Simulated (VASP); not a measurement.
# HfN (I-4m2) in VASP: further runs

Runs on HfN. Level: r2SCAN. Tasks: single point.

All numbers are computed with VASP 6.6.1; they aren't measurements. Logs are shortened: lines on timing, memory, paths and dates and some standing lists are left out, and cuts for length are marked.

## Step 1: The cell of the first run

It takes space group I-4m2 (No. 119, tetragonal). The conventional cell has a = 3.459 Å, b = 3.459 Å, c = 4.158 Å, α = 90.00°, β = 90.00°, γ = 90.00°. Within 2.7 Å of Hf (site symmetry -4m2) lie 4 N at 2.02 Å. Within 2.7 Å of N (site symmetry -4m2) lie 4 Hf at 2.02 Å.

## Step 2: Single point, r2SCAN (strain -0.1500 x Voigt [1, 0, 0, 0, 0, 0])

Input file POSCAR:

```
HfN
1.0
    0.0000000000      2.4458088211      2.4458088211
    2.0789374979      0.0000000000      2.4458088211
    2.0789374979      2.4458088211      0.0000000000
Hf N
1 1
Direct
    0.0000000000      0.0000000000      0.0000000000
    0.7500000000      0.7500000000      0.7500000000
```

Input file INCAR.step1:

```
SYSTEM = HfN
PREC     = Accurate       ! precision mode
ENCUT    = 520            ! plane-wave cutoff, eV
ISMEAR   = 0              ! smearing method
SIGMA    = 0.15           ! smearing width, eV
LREAL    = .FALSE.        ! projectors in reciprocal space
LASPH    = .TRUE.         ! aspherical terms in the spheres
NELM     = 80             ! most SCF steps
NBANDS   = 14             ! bands
GGA      = PE             ! functional
ALGO     = Normal         ! electronic algorithm
EDIFF    = 1E-4           ! SCF threshold, eV
LWAVE    = .TRUE.         ! write WAVECAR
LCHARG   = .FALSE.        ! write CHGCAR
```

Input file INCAR.step2:

```
SYSTEM = HfN
PREC     = Accurate       ! precision mode
ENCUT    = 520            ! plane-wave cutoff, eV
EDIFF    = 1E-7           ! SCF threshold, eV
ISMEAR   = 0              ! smearing method
SIGMA    = 0.15           ! smearing width, eV
LREAL    = .FALSE.        ! projectors in reciprocal space
LASPH    = .TRUE.         ! aspherical terms in the spheres
NELM     = 80             ! most SCF steps
ALGO     = Normal         ! electronic algorithm
ISIF     = 2              ! what is computed and relaxed
LWAVE    = .FALSE.        ! write WAVECAR
LCHARG   = .FALSE.        ! write CHGCAR
METAGGA  = R2SCAN         ! meta-GGA
LMIXTAU  = .TRUE.       
NBANDS   = 14             ! bands
ISTART   = 1
```

Input file KPOINTS:

```
regular mesh
0
G
  22 22 22
  0 0 0
```

Potentials or basis: VASP PAW PBE potentials, release 64 (Hf_pv, N).

Run with:

```
> cat potpaw_PBE.64/Hf_pv/POTCAR potpaw_PBE.64/N/POTCAR > POTCAR
> cp INCAR.step1 INCAR
> mpirun -np 1 vasp_std > vasp.out
> cp INCAR.step2 INCAR
> mpirun -np 1 vasp_std > vasp.out
```

OUTCAR:

```text
SYSTEM = HfN
   PREC = Accurate
   ENCUT = 520
   EDIFF = 1E-7
   ISMEAR = 0
   LREAL = .FALSE.
   LASPH = .TRUE.
   NELM = 80
   ISIF = 2
   METAGGA = R2SCAN
   ISTART = 1

 ion  position               nearest neighbor table
   1  0.000  0.000  0.000-   2 2.02   2 2.02   2 2.02   2 2.02
   2  0.750  0.750  0.750-   1 2.02   1 2.02   1 2.02   1 2.02

  LATTYP: Found a body centered tetragonal cell.
 ALAT       =     3.4588960058
 C/A-ratio  =     1.2020815280

  Lattice vectors:

 A1 = (  -2.0789374979,   0.0000000000,  -2.4458088211)
 A2 = (  -2.0789374979,   0.0000000000,   2.4458088211)
 A3 = (   2.0789374979,   2.4458088211,   0.0000000000)

Analysis of symmetry for initial positions (statically):
=====================================================================
 Subroutine PRICEL returns:
 Original cell was already a primitive cell.

 Routine SETGRP: Setting up the symmetry group for a
 body centered tetragonal supercell.

 Subroutine GETGRP returns: Found  8 space group operations
 (whereof  8 operations were pure point group operations)
 out of a pool of 16 trial point group operations.

The static configuration has the point symmetry D_2d.

Analysis of symmetry for dynamics (positions and initial velocities):
=====================================================================
 Subroutine PRICEL returns:
 Original cell was already a primitive cell.

 Routine SETGRP: Setting up the symmetry group for a
 body centered tetragonal supercell.

 Subroutine GETGRP returns: Found  8 space group operations
 (whereof  8 operations were pure point group operations)
 out of a pool of 16 trial point group operations.

The dynamic configuration has the point symmetry D_2d.

 Subroutine INISYM returns: Found  8 space group operations
 (whereof  8 operations are pure point group operations),
 and found     1 'primitive' translations

----------------------------------------------------------------------------------------

                                     Primitive cell

  volume of cell :      24.8723

  direct lattice vectors                    reciprocal lattice vectors
     0.000000000  2.445808821  2.445808821    -0.240507471  0.204431350  0.204431350
     2.078937498  0.000000000  2.445808821     0.240507471 -0.204431350  0.204431350
     2.078937498  2.445808821  0.000000000     0.240507471  0.204431350 -0.204431350

  length of vectors
     3.458896006  3.209978491  3.209978491     0.376069405  0.376069405  0.376069405

  position of ions in fractional coordinates (direct lattice)
     0.000000000  0.000000000  0.000000000
     0.750000000  0.750000000  0.750000000

  ion indices of the primitive-cell ions
   primitive index   ion index
                 1           1
                 2           2

----------------------------------------------------------------------------------------

 KPOINTS: regular mesh

Automatic generation of k-mesh.
 Grid dimensions read from file:
 generate k-points for:   22   22   22

 Generating k-lattice:

  Cartesian coordinates                     Fractional coordinates (reciprocal lattice)
    -0.010932158  0.009292334  0.009292334     0.045454545  0.000000000  0.000000000
     0.010932158 -0.009292334  0.009292334     0.000000000  0.045454545 -0.000000000
     0.010932158  0.009292334 -0.009292334     0.000000000 -0.000000000  0.045454545

  Length of vectors
     0.017094064  0.017094064  0.017094064

  Shift w.r.t. Gamma in fractional coordinates (k-lattice)
     0.000000000  0.000000000  0.000000000

 Subroutine IBZKPT returns following result:
 ===========================================

 Found    834 irreducible k-points:

 Following reciprocal coordinates:
            Coordinates               Weight
  0.000000  0.000000  0.000000      1.000000
  0.045455  0.000000  0.000000      8.000000
  0.090909  0.000000  0.000000      8.000000
  0.136364  0.000000  0.000000      8.000000
  0.181818  0.000000  0.000000      8.000000
  0.227273  0.000000  0.000000      8.000000
[... 16 lines left out ...]
  0.500000  0.045455  0.000000     16.000000
 -0.454545  0.045455  0.000000     16.000000
 [... further k-points ...]
   k-points           NKPTS =    834   k-points in BZ     NKDIM =    834   number of bands    NBANDS=     14
   number of dos      NEDOS =    301   number of ions     NIONS =      2
   total plane-waves  NPLWV =  16128
   dimension x,y,z NGX =    28 NGY =   24 NGZ =   24
   dimension x,y,z NGXF=    56 NGYF=   48 NGZF=   48
   ions per type =               1   1
   NGX,Y,Z   is equivalent  to a cutoff of  13.46, 12.43, 12.43 a.u.
   NGXF,Y,Z  is equivalent  to a cutoff of  26.92, 24.86, 24.86 a.u.
 SYSTEM =  HfN
   PREC   = accura    normal or accurate (medium, high low for compatibility)
   ISTART =      1    job   : 0-new  1-cont  2-samecut
   ICHARG =      0    charge: 1-file 2-atom 10-const
   ISPIN  =      1    spin polarized calculation?
   LNONCOLLINEAR =      F non collinear calculations
   LSORBIT =      F    spin-orbit coupling
   LASPH  =      T    aspherical Exc in radial PAW
   ENCUT  =  520.0 eV  38.22 Ry    6.18 a.u.   6.43  5.97  5.97*2*pi/ulx,y,z
   NELM   =     80;   NELMIN=  2; NELMDL=  0     # of ELM steps
   EDIFF  = 0.1E-06   stopping-criterion for ELM
   LREAL  =      F    real-space projection
   EDIFFG = 0.1E-05   stopping-criterion for IOM
   NSW    =      0    number of steps for IOM
   IBRION =     -1    ionic relax: 0-MD 1-quasi-New 2-CG
   NFREE  =      0    steps in history (QN), initial steepest desc. (CG)
   ISIF   =      2    stress and relaxation
   ISYM   =      2    0-nonsym 1-usesym 2-fastsym
   POTIM  = 0.5000    time-step for ionic-motion
   TEBEG  =    0.0;   TEEND  =   0.0 temperature during run
   PSTRESS=    0.0 pullay stress
   NELECT =      15.0000    total number of electrons
   NUPDOWN=      -1.0000    fix difference up-down
   EMIN   =  10.00;   EMAX   =-10.00  energy-range for DOS
   EFERMI =   0.00;   METHOD = LEGACY
   ISMEAR =     0;   SIGMA  =   0.15  broadening in eV -4-tet -1-fermi 0-gaus
   EFERMI_NEDOS =   21; number of points for ismear=-14 and -15
   IALGO  =     38    algorithm
   IMIX   =      4    mixing-type and parameters
     AMIX     =   0.40;   BMIX     =  1.00
     AMIX_MAG =   1.60;   BMIX_MAG =  1.00
  volume/ion in A,a.u.               =      12.44        83.92
  Fermi-wavevector in a.u.,A,eV,Ry     =   1.383141  2.613757 26.029018  1.913079
  Thomas-Fermi vector in A             =   2.507767
   LORBIT       =      0    0 simple, 1 ext, 2 COOP (PROOUT), +10 PAW based schemes
   METAGGA = R2SCAN    functional components
   LHFCALC =     F    Hartree Fock is set to
   AEXX    =    0.0000 exact exchange contribution
   IVDW    =     0    specifies the selected vdW correction
   LEPSILON=     F    determine dielectric tensor
   LRPA    =     F    only Hartree local field effects (RPA)
 non-spin polarized calculation
 Gauss-broadening in eV      SIGMA  =   0.15
  energy-cutoff  :      520.00
  volume of cell :       24.87
 maximum number of plane-waves:       700
 NGX is ok and might be reduce to    28

 number of electron      15.0000001 magnetization

 Free energy of the ion-electron system (eV)
  ---------------------------------------------------
  ext. energy  EPLUGINS =         0.00000000
  ---------------------------------------------------
  free energy    TOTEN  =       -57.04724425 eV

  energy without entropy =      -57.04090333  energy(sigma->0) =      -57.04407379

 E-fermi :   7.3881     XC(G=0): -12.8983

 val. band max:        7.3832376844   @ k =   0.4091   0.1818   0.0000
 cond. band min:       7.3883347763   @ k =   0.5000   0.2727   0.2273
 fundamental gap:      0.0050970919
 Fermi energy:         7.3881368131

 k-point     1 :       0.0000    0.0000    0.0000
  band No.  band energies     occupation
      1     -24.5556      2.00000
      2     -24.5358      2.00000
      3     -24.5358      2.00000
      4     -10.8929      2.00000
      5       0.6235      2.00000
      6       0.6235      2.00000
      7       1.0119      2.00000
      8       6.9701      1.99992
      9       8.7700      0.00000
     10      11.1119      0.00000
     11      14.1056      0.00000
     12      14.1056      0.00000
     13      17.1344      0.00000
     14      19.2350      0.00000

 k-point     2 :       0.0455    0.0000    0.0000
  band No.  band energies     occupation
      1     -24.5701      2.00000
      2     -24.5436      2.00000
      3     -24.5399      2.00000
      4     -10.8549      2.00000
      5       0.5927      2.00000
      6       0.6382      2.00000
      7       1.0101      2.00000
      8       7.0963      1.99407
      9       8.7471      0.00000
     10      11.0343      0.00000
     11      14.1552      0.00000
     12      14.1976      0.00000
     13      17.0826      0.00000
     14      19.2350      0.00000

 k-point     3 :       0.0909    0.0000    0.0000
  band No.  band energies     occupation
      1     -24.6285      2.00000
      2     -24.5518      2.00000
      3     -24.5496      2.00000
      4     -10.7451      2.00000
      5       0.4871      2.00000
      6       0.6794      2.00000
      7       1.0400      2.00000
      8       7.4420      0.61156
      9       8.6957      0.00000
     10      10.8464      0.00000
     11      14.2415      0.00000
     12      14.4493      0.00000
     13      16.9616      0.00000
     14      19.2349      0.00000
[... 324 lines left out ...]
 k-point    23 :       0.5000    0.0455    0.0000
  band No.  band energies     occupation
      1     -25.4802      2.00000
      2     -24.7406      2.00000
      3     -24.6034      2.00000
      4      -9.3774      2.00000
      5       0.7703      2.00000
      6       0.9723      2.00000
      7       1.8615      2.00000
      8       9.0084      0.00000
      9      10.4908      0.00000
     10      11.0451      0.00000
     11      12.2033      0.00000
     12      14.1448      0.00000
     13      14.7104      0.00000
     14      19.1026      0.00000

 k-point    24 :      -0.4545    0.0455    0.0000
  band No.  band energies     occupation
      1     -25.4767      2.00000
      2     -24.7412      2.00000
      3     -24.6011      2.00000
      4      -9.3856      2.00000
      5       0.7316      2.00000
      6       0.9706      2.00000
      7       1.8611      2.00000
      8       9.0737      0.00000
      9      10.5675      0.00000
     10      11.0252      0.00000
     11      12.1898      0.00000
     12      14.1065      0.00000
     13      14.7385      0.00000
     14      19.0338      0.00000

 [... further k-points ...]

------------------------ aborting loop because EDIFF is reached ----------------------------------------

  FORCE on cell =-STRESS in cart. coord.  units (eV):
  Direction    XX          YY          ZZ          XY          YZ          ZX
  --------------------------------------------------------------------------------------
  -------------------------------------------------------------------------------------
  Total        7.9613272      5.6570998      5.6570998      0.0000000      0.0000000      0.0000000
  in kB      512.8373068    364.4080681    364.4080681      0.0000000      0.0000000      0.0000000
  external PRESSURE =     413.8844810 kB  Pullay stress =       0.0000000 kB

 VOLUME and BASIS-vectors are now :
 -----------------------------------------------------------------------------
  energy-cutoff  :      520.00
  volume of cell :       24.87
      direct lattice vectors                 reciprocal lattice vectors
     0.000000000  2.445808821  2.445808821    -0.240507471  0.204431350  0.204431350
     2.078937498  0.000000000  2.445808821     0.240507471 -0.204431350  0.204431350
     2.078937498  2.445808821  0.000000000     0.240507471  0.204431350 -0.204431350

 POSITION                                       TOTAL-FORCE (eV/Angst)
 -----------------------------------------------------------------------------------
      0.00000      0.00000      0.00000         0.000000      0.000000      0.000000
      3.11841      3.66871      3.66871         0.000000     -0.000000     -0.000000
 -----------------------------------------------------------------------------------
    total drift:                                0.000011      0.000014      0.000014

  FREE ENERGIE OF THE ION-ELECTRON SYSTEM (eV)
  ---------------------------------------------------
  free  energy   TOTEN  =       -57.0472442470 eV

  energy  without entropy=      -57.0409033289  energy(sigma->0) =      -57.04407379
```

Run time: 6.8 min. Hardware: 1 thread of Intel Xeon 6975P-C (Granite Rapids), shared host; peak memory 0.41 GiB.

What came out:

```
Free energy            : -57.0472 eV
Pressure               : 41.4 GPa
Band gap on the k mesh : zero (an odd number of electrons rules out a gap without spin polarisation)
```

Caveat: the cell differs from its parent crystal (strain -0.1500 x Voigt [1, 0, 0, 0, 0, 0]); the stress differs along the axes, from 36 to 51 GPa; the PAW data sets were made with another functional, which shifts forces and pressure a little; spin-orbit coupling is left out, which moves the levels of the heavy elements; an odd number of electrons without spin polarisation forces a metal; a magnetic or distorted state may lie lower.

## Step 3: Single point, r2SCAN (strain -0.1125 x Voigt [1, 0, 0, 0, 0, 0])

Input file POSCAR:

```
HfN
1.0
    0.0000000000      2.4458088211      2.4458088211
    2.1706553287      0.0000000000      2.4458088211
    2.1706553287      2.4458088211      0.0000000000
Hf N
1 1
Direct
    0.0000000000      0.0000000000      0.0000000000
    0.7500000000      0.7500000000      0.7500000000
```

Input file INCAR.step1:

```
ALGO     = Normal         # electronic algorithm
EDIFF    = 1E-4           # SCF threshold, eV
ENCUT    = 520            # plane-wave cutoff, eV
GGA      = PE             # functional
ISMEAR   = 0              # smearing method
LASPH    = True           # aspherical terms in the spheres
LCHARG   = False          # write CHGCAR
LREAL    = False          # projectors in reciprocal space
LWAVE    = True           # write WAVECAR
NBANDS   = 14             # bands
NELM     = 60             # most SCF steps
PREC     = Accurate       # precision mode
SIGMA    = 0.15           # smearing width, eV
```

Input file INCAR.step2:

```
ALGO     = Normal         # electronic algorithm
EDIFF    = 1E-6           # SCF threshold, eV
ENCUT    = 520            # plane-wave cutoff, eV
ISIF     = 2              # what is computed and relaxed
ISMEAR   = 0              # smearing method
ISTART   = 1            
LASPH    = True           # aspherical terms in the spheres
LCHARG   = False          # write CHGCAR
LMIXTAU  = True         
LREAL    = False          # projectors in reciprocal space
LWAVE    = False          # write WAVECAR
METAGGA  = R2SCAN         # meta-GGA
NBANDS   = 14             # bands
NELM     = 60             # most SCF steps
PREC     = Accurate       # precision mode
SIGMA    = 0.15           # smearing width, eV
```

Input file KPOINTS:

```
k-points
0
Gamma
  22 22 22
```

Potentials or basis: VASP PAW PBE potentials, release 64 (Hf_pv, N).

Run with:

```
> cat potpaw_PBE.64/Hf_pv/POTCAR potpaw_PBE.64/N/POTCAR > POTCAR
> cp INCAR.step1 INCAR
> mpirun -np 1 vasp_std > vasp.out
> cp INCAR.step2 INCAR
> mpirun -np 1 vasp_std > vasp.out
```

Run time: 6 min. Hardware: 1 thread of Intel Xeon 6975P-C (Granite Rapids), shared host; peak memory 0.42 GiB.

Results (log left out):

| Property | Result |
| --- | --- |
| Free energy | -57.3525 eV |
| Pressure | 28.2 GPa |
| Band gap on the k mesh | zero (an odd number of electrons rules out a gap without spin polarisation) |

Stress tensor (GPa, compression positive):
```
37.53  0.00  0.00
 0.00 23.61  0.00
 0.00  0.00 23.61
```

Levels at points of the mesh, in eV from the Fermi level:
| k point | band 4 | band 5 | band 6 | band 7 | band 8 | band 9 | band 10 | band 11 | band 12 | band 13 |
| --- | --- | --- | --- | --- | --- | --- | --- | --- | --- | --- |
| (0.00, 0.00, 0.00) | -18.00 | -6.55 | -6.55 | -6.24 | -0.47 | 1.75 | 3.46 | 6.86 | 6.86 | 9.06 |
| (0.50, 0.00, 0.00) | -16.62 | -6.45 | -6.09 | -5.45 | 1.66 | 3.37 | 3.41 | 4.71 | 6.29 | 6.70 |
| (0.50, 0.50, 0.00) | -16.04 | -8.09 | -4.31 | -3.89 | -1.66 | 2.17 | 5.33 | 5.53 | 5.57 | 11.65 |
| (0.00, 0.50, 0.50) | -16.34 | -7.87 | -4.35 | -4.35 | -0.74 | 2.94 | 4.94 | 5.48 | 5.48 | 11.72 |

Caveat: the cell differs from its parent crystal (strain -0.1125 x Voigt [1, 0, 0, 0, 0, 0]); the stress differs along the axes, from 24 to 38 GPa; the PAW data sets were made with another functional, which shifts forces and pressure a little; spin-orbit coupling is left out, which moves the levels of the heavy elements; an odd number of electrons without spin polarisation forces a metal; a magnetic or distorted state may lie lower.
